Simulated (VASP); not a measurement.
# HfBr3F2 (P4mm) in VASP: single point with PBE

Aim: the single point of HfBr3F2 with PBE.

All numbers are computed with VASP 6.6.1; they aren't measurements. Logs are shortened: lines on timing, memory, paths and dates and some standing lists are left out, and cuts for length are marked.

### 1 The cell of the first run

The structure is tetragonal, space group P4mm (No. 99). The conventional cell has a = 3.825 Å, b = 3.825 Å, c = 9.799 Å, α = 90.00°, β = 90.00°, γ = 90.00°. Within 2.5 Å of Hf (site symmetry 4mm) lie 1 F at 1.88 Å. Br (site symmetry 2mm) has 8 Br at 2.70 to 3.83 Å and 4 F at 3.69 to 3.77 Å within 3.9 Å. Br (site symmetry 4mm) has 5 F at 2.58 to 2.82 Å and 4 Hf at 2.91 Å within 3.4 Å. Within 3.4 Å of F (site symmetry 4mm) lie 1 Br at 2.58 Å and 4 Hf at 3.10 Å. Within 2.5 Å of F (site symmetry 4mm) lie 1 Hf at 1.88 Å.

The cell was generated, and may not be a known phase.

### 2 Single point, PBE

INCAR reads:

```
SYSTEM = HfBr3F2
  PREC = Accurate
  ENCUT = 600
  EDIFF = 1E-6
  ISMEAR = 0
  SIGMA = 0.2
  LREAL = .FALSE.
  LASPH = .TRUE.
  NELM = 120
  ALGO = Normal
  ISIF = 2
  LWAVE = .FALSE.
  LCHARG = .FALSE.
  GGA = PE
  NBANDS = 32
  GGA_COMPAT = .FALSE.
```

KPOINTS reads:

```
Automatic mesh
0
G
  4 4 2
  0 0 0
```

POSCAR reads:

```
HfBr3F2
1.0
    3.8250564432      0.0000000000      0.0000000000
    0.0000000000      3.8250564432      0.0000000000
    0.0000000000      0.0000000000      9.7988546927
Hf Br F
1 3 2
Direct
    0.0000000000      0.0000000000      0.5326952045
    0.5000000000      0.0000000000      1.0086634871
    0.0000000000      0.5000000000      1.0086634871
    0.5000000000      0.5000000000      0.4232395975
    0.5000000000      0.5000000000      0.6863615246
    0.0000000000      0.0000000000      0.3403757392
```

Potentials or basis: VASP PAW PBE potentials, release 64 (Hf_pv, Br, F).

Run with:

```sh
> cat potpaw_PBE.64/Hf_pv/POTCAR potpaw_PBE.64/Br/POTCAR potpaw_PBE.64/F/POTCAR > POTCAR
> mpirun -np 1 vasp_std > vasp.out
```

OUTCAR:

```text
SYSTEM = HfBr3F2
   PREC = Accurate
   ENCUT = 600
   EDIFF = 1E-6
   ISMEAR = 0
   LREAL = .FALSE.
   LASPH = .TRUE.
   NELM = 120
   ISIF = 2
   GGA = PE

 ion  position               nearest neighbor table
   1  0.000  0.000  0.533-   6 1.88   4 2.91   4 2.91   4 2.91   4 2.91
   2  0.500  0.000  0.009-   3 2.70   3 2.70   3 2.70   3 2.70
   3  0.000  0.500  0.009-   2 2.70   2 2.70   2 2.70   2 2.70
   4  0.500  0.500  0.423-   1 2.91   1 2.91   1 2.91   1 2.91
   5  0.500  0.500  0.686-
   6  0.000  0.000  0.340-   1 1.88

  LATTYP: Found a simple tetragonal cell.
 ALAT       =     3.8250564432
 C/A-ratio  =     2.5617542743

  Lattice vectors:

 A1 = (   3.8250564432,   0.0000000000,   0.0000000000)
 A2 = (   0.0000000000,   3.8250564432,   0.0000000000)
 A3 = (   0.0000000000,   0.0000000000,   9.7988546927)

Analysis of symmetry for initial positions (statically):
=====================================================================
 Subroutine PRICEL returns:
 Original cell was already a primitive cell.

 Routine SETGRP: Setting up the symmetry group for a
 simple tetragonal supercell.

 Subroutine GETGRP returns: Found  8 space group operations
 (whereof  8 operations were pure point group operations)
 out of a pool of 16 trial point group operations.

The static configuration has the point symmetry C_4v.

Analysis of symmetry for dynamics (positions and initial velocities):
=====================================================================
 Subroutine PRICEL returns:
 Original cell was already a primitive cell.

 Routine SETGRP: Setting up the symmetry group for a
 simple tetragonal supercell.

 Subroutine GETGRP returns: Found  8 space group operations
 (whereof  8 operations were pure point group operations)
 out of a pool of 16 trial point group operations.

The dynamic configuration has the point symmetry C_4v.

 Subroutine INISYM returns: Found  8 space group operations
 (whereof  8 operations are pure point group operations),
 and found     1 'primitive' translations

----------------------------------------------------------------------------------------

                                     Primitive cell

  volume of cell :     143.3676

  direct lattice vectors                    reciprocal lattice vectors
     3.825056443  0.000000000  0.000000000     0.261434051  0.000000000  0.000000000
     0.000000000  3.825056443  0.000000000     0.000000000  0.261434051  0.000000000
     0.000000000  0.000000000  9.798854693     0.000000000  0.000000000  0.102052743

  length of vectors
     3.825056443  3.825056443  9.798854693     0.261434051  0.261434051  0.102052743

  position of ions in fractional coordinates (direct lattice)
     0.000000000  0.000000000  0.532695205
     0.500000000  0.000000000  0.008663487
     0.000000000  0.500000000  0.008663487
     0.500000000  0.500000000  0.423239598
     0.500000000  0.500000000  0.686361525
     0.000000000  0.000000000  0.340375739

  ion indices of the primitive-cell ions
   primitive index   ion index
                 1           1
                 2           2
                 3           3
                 4           4
                 5           5
                 6           6

----------------------------------------------------------------------------------------

 KPOINTS: Automatic mesh

Automatic generation of k-mesh.
 Grid dimensions read from file:
 generate k-points for:    4    4    2

 Generating k-lattice:

  Cartesian coordinates                     Fractional coordinates (reciprocal lattice)
     0.065358513  0.000000000  0.000000000     0.250000000  0.000000000  0.000000000
     0.000000000  0.065358513  0.000000000     0.000000000  0.250000000  0.000000000
     0.000000000  0.000000000  0.051026372     0.000000000  0.000000000  0.500000000

  Length of vectors
     0.065358513  0.065358513  0.051026372

  Shift w.r.t. Gamma in fractional coordinates (k-lattice)
     0.000000000  0.000000000  0.000000000

 Subroutine IBZKPT returns following result:
 ===========================================

 Found     12 irreducible k-points:

 Following reciprocal coordinates:
            Coordinates               Weight
  0.000000  0.000000  0.000000      1.000000
  0.250000  0.000000  0.000000      4.000000
  0.500000  0.000000  0.000000      2.000000
  0.250000  0.250000  0.000000      4.000000
  0.500000  0.250000  0.000000      4.000000
  0.500000  0.500000  0.000000      1.000000
  0.000000  0.000000  0.500000      1.000000
  0.250000  0.000000  0.500000      4.000000
  0.500000  0.000000  0.500000      2.000000
  0.250000  0.250000  0.500000      4.000000
  0.500000  0.250000  0.500000      4.000000
  0.500000  0.500000  0.500000      1.000000
   k-points           NKPTS =     12   k-points in BZ     NKDIM =     12   number of bands    NBANDS=     32
   number of dos      NEDOS =    301   number of ions     NIONS =      6
   total plane-waves  NPLWV =  81920
   dimension x,y,z NGX =    32 NGY =   32 NGZ =   80
   dimension x,y,z NGXF=    64 NGYF=   64 NGZF=  160
   ions per type =               1   3   2
   NGX,Y,Z   is equivalent  to a cutoff of  13.91, 13.91, 13.57 a.u.
   NGXF,Y,Z  is equivalent  to a cutoff of  27.82, 27.82, 27.15 a.u.
 SYSTEM =  HfBr3F2
   PREC   = accura    normal or accurate (medium, high low for compatibility)
   ISTART =      0    job   : 0-new  1-cont  2-samecut
   ICHARG =      2    charge: 1-file 2-atom 10-const
   ISPIN  =      1    spin polarized calculation?
   LNONCOLLINEAR =      F non collinear calculations
   LSORBIT =      F    spin-orbit coupling
   LASPH  =      T    aspherical Exc in radial PAW
   ENCUT  =  600.0 eV  44.10 Ry    6.64 a.u.   7.64  7.64 19.57*2*pi/ulx,y,z
   NELM   =    120;   NELMIN=  2; NELMDL= -5     # of ELM steps
   EDIFF  = 0.1E-05   stopping-criterion for ELM
   LREAL  =      F    real-space projection
   EDIFFG = 0.1E-04   stopping-criterion for IOM
   NSW    =      0    number of steps for IOM
   IBRION =     -1    ionic relax: 0-MD 1-quasi-New 2-CG
   NFREE  =      0    steps in history (QN), initial steepest desc. (CG)
   ISIF   =      2    stress and relaxation
   ISYM   =      2    0-nonsym 1-usesym 2-fastsym
   POTIM  = 0.5000    time-step for ionic-motion
   TEBEG  =    0.0;   TEEND  =   0.0 temperature during run
   PSTRESS=    0.0 pullay stress
   NELECT =      45.0000    total number of electrons
   NUPDOWN=      -1.0000    fix difference up-down
   EMIN   =  10.00;   EMAX   =-10.00  energy-range for DOS
   EFERMI =   0.00;   METHOD = LEGACY
   ISMEAR =     0;   SIGMA  =   0.20  broadening in eV -4-tet -1-fermi 0-gaus
   EFERMI_NEDOS =   21; number of points for ismear=-14 and -15
   IALGO  =     38    algorithm
   IMIX   =      4    mixing-type and parameters
     AMIX     =   0.40;   BMIX     =  1.00
     AMIX_MAG =   1.60;   BMIX_MAG =  1.00
  volume/ion in A,a.u.               =      23.89       161.25
  Fermi-wavevector in a.u.,A,eV,Ry     =   1.112573  2.102459 16.841557  1.237820
  Thomas-Fermi vector in A             =   2.249149
   LORBIT       =      0    0 simple, 1 ext, 2 COOP (PROOUT), +10 PAW based schemes
   GGA     = PE    functional components
   LHFCALC =     F    Hartree Fock is set to
   AEXX    =    0.0000 exact exchange contribution
   IVDW    =     0    specifies the selected vdW correction
   LEPSILON=     F    determine dielectric tensor
   LRPA    =     F    only Hartree local field effects (RPA)
 non-spin polarized calculation
 Gauss-broadening in eV      SIGMA  =   0.20
  energy-cutoff  :      600.00
  volume of cell :      143.37
 maximum number of plane-waves:      4808
 NGX is ok and might be reduce to    32

 number of electron      44.9999998 magnetization

 Free energy of the ion-electron system (eV)
  ---------------------------------------------------
  ext. energy  EPLUGINS =         0.00000000
  ---------------------------------------------------
  free energy    TOTEN  =       -24.30539038 eV

  energy without entropy =      -24.26745046  energy(sigma->0) =      -24.28642042

 E-fermi :   2.4126     XC(G=0):  -8.5974

 val. band max:        2.3924269238   @ k =   0.2500   0.2500   0.5000
 cond. band min:       2.7442086020   @ k =   0.5000   0.2500   0.0000
 fundamental gap:      0.3517816782
 Fermi energy:         2.4125729462

 k-point     1 :       0.0000    0.0000    0.0000
  band No.  band energies     occupation
      1     -31.5841      2.00000
      2     -30.8764      2.00000
      3     -30.8764      2.00000
      4     -22.4161      2.00000
      5     -19.8770      2.00000
      6     -15.1405      2.00000
[... 24 lines left out ...]
     31       8.2070      0.00000
     32       8.7691      0.00000

 k-point     2 :       0.2500    0.0000    0.0000
  band No.  band energies     occupation
      1     -31.5810      2.00000
      2     -30.9058      2.00000
      3     -30.8736      2.00000
      4     -22.4041      2.00000
      5     -19.8648      2.00000
      6     -14.6861      2.00000
[... 24 lines left out ...]
     31       8.6535      0.00000
     32       9.1448      0.00000

 k-point     3 :       0.5000    0.0000    0.0000
  band No.  band energies     occupation
      1     -31.5779      2.00000
      2     -30.9350      2.00000
      3     -30.8707      2.00000
      4     -22.3922      2.00000
      5     -19.8526      2.00000
      6     -14.3050      2.00000
[... 24 lines left out ...]
     31       9.7017      0.00000
     32       9.8296      0.00000

 k-point     4 :       0.2500    0.2500    0.0000
  band No.  band energies     occupation
      1     -31.5781      2.00000
      2     -30.9030      2.00000
      3     -30.9006      2.00000
      4     -22.3945      2.00000
      5     -19.8558      2.00000
      6     -14.3242      2.00000
[... 234 lines left out ...]
     31       9.0341      0.00000
     32       9.6018      0.00000

 k-point    11 :       0.5000    0.2500    0.5000
  band No.  band energies     occupation
      1     -31.5752      2.00000
      2     -30.9299      2.00000
      3     -30.8979      2.00000
      4     -22.3849      2.00000
      5     -19.8469      2.00000
      6     -14.2433      2.00000
[... 24 lines left out ...]
     31       8.4756      0.00000
     32       9.2305      0.00000

 k-point    12 :       0.5000    0.5000    0.5000
  band No.  band energies     occupation
      1     -31.5725      2.00000
      2     -30.9248      2.00000
      3     -30.9248      2.00000
      4     -22.3776      2.00000
      5     -19.8411      2.00000
      6     -14.1790      2.00000
[... 24 lines left out ...]
     31       7.8497      0.00000
     32       8.2348      0.00000

------------------------ aborting loop because EDIFF is reached ----------------------------------------

  FORCE on cell =-STRESS in cart. coord.  units (eV):
  Direction    XX          YY          ZZ          XY          YZ          ZX
  --------------------------------------------------------------------------------------
  -------------------------------------------------------------------------------------
  Total       -0.3572286     -0.3572286      0.2132100      0.0000000      0.0000000      0.0000000
  in kB       -3.9921404     -3.9921404      2.3826874      0.0000000      0.0000000      0.0000000
  external PRESSURE =      -1.8671978 kB  Pullay stress =       0.0000000 kB

 VOLUME and BASIS-vectors are now :
 -----------------------------------------------------------------------------
  energy-cutoff  :      600.00
  volume of cell :      143.37
      direct lattice vectors                 reciprocal lattice vectors
     3.825056443  0.000000000  0.000000000     0.261434051  0.000000000  0.000000000
     0.000000000  3.825056443  0.000000000     0.000000000  0.261434051  0.000000000
     0.000000000  0.000000000  9.798854693     0.000000000  0.000000000  0.102052743

 POSITION                                       TOTAL-FORCE (eV/Angst)
 -----------------------------------------------------------------------------------
      0.00000      0.00000      5.21980         0.000000      0.000000     -0.273544
      1.91253      0.00000      0.08489         0.000000      0.000000     -0.004522
      0.00000      1.91253      0.08489         0.000000      0.000000     -0.004522
      1.91253      1.91253      4.14726         0.000000      0.000000      0.102569
      1.91253      1.91253      6.72556         0.000000     -0.000000      0.079965
      0.00000      0.00000      3.33529        -0.000000      0.000000      0.100055
 -----------------------------------------------------------------------------------
    total drift:                                0.000000      0.000000     -0.000549

  FREE ENERGIE OF THE ION-ELECTRON SYSTEM (eV)
  ---------------------------------------------------
  free  energy   TOTEN  =       -24.3053903829 eV

  energy  without entropy=      -24.2674504558  energy(sigma->0) =      -24.28642042
```

It took 1.9 min on 1 thread of Intel Xeon (Emerald Rapids), shared host; peak memory 0.3 GiB.

Results:

```
Free energy            : -24.3054 eV
Pressure               : -0.2 GPa
Largest force          : 0.274 eV/Å
Band gap on the k mesh : zero (an odd number of electrons rules out a gap without spin polarisation)
```

Forces on the atoms (eV/Å):
```
Hf   0.000  0.000 -0.274
Br   0.000  0.000 -0.005
Br   0.000  0.000 -0.005
Br   0.000  0.000  0.103
F    0.000  0.000  0.080
F    0.000  0.000  0.100
```

Caveat: the k points lie up to 0.41 Å⁻¹ apart, too coarse for converged energies and pressures of a metal; spin-orbit coupling is left out, which moves the levels of the heavy elements; this functional lacks dispersion, which binds layers or chains, so the pressure and a relaxed spacing across them are unreliable; an odd number of electrons without spin polarisation forces a metal; a magnetic or distorted state may lie lower.

The gap in the log of VASP goes by the Fermi energy; the results here count the filled bands.